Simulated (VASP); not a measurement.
The system is LiBe.

```xyz
2
Lattice="2.8112 0.0000 0.0000 0.0000 2.8112 0.0000 0.0000 0.0000 2.8112" Properties=species:S:1:pos:R:3 pbc="T T T"
Li    0.0000    0.0000    0.0000
Be    1.4056    1.4056    1.4056
```

Base run:

```yaml
Program: VASP 6.6.1
Functional: RPBE
Potentials_or_basis: VASP PAW PBE potentials, release 64 (Li_sv, Be)
Cutoff: 750 eV
k_mesh: 9 × 9 × 9
Occupations: fermi-dirac, width 0.1 eV
Spin: no spin polarisation
```

Its results: band gap on the k mesh zero (an odd number of electrons rules out a gap without spin polarisation); pressure 2.1 GPa.

Problem. The run is repeated on the same cell with these changes: functional from RPBE to LDA; potentials or basis from VASP PAW PBE potentials, release 64 (Li_sv, Be) to VASP PAW LDA potentials, release 64 (Li_sv, Be). What comes out?

Solution. Band gap on the k mesh zero (an odd number of electrons rules out a gap without spin polarisation); pressure -2.7 GPa.

Caveats: the PAW data sets were made with another functional, which shifts forces and pressure a little (at least some runs).

Wall times with 2 atoms in the input: LDA single point, 7.9 s; RPBE single point, 16 s. They ran on one MPI rank of Intel Xeon (Emerald Rapids). Launch command: `mpirun -np 1 vasp_std > vasp.out`. Each time covers all that its run computed. The hosts were shared with other jobs, which can slow a run.
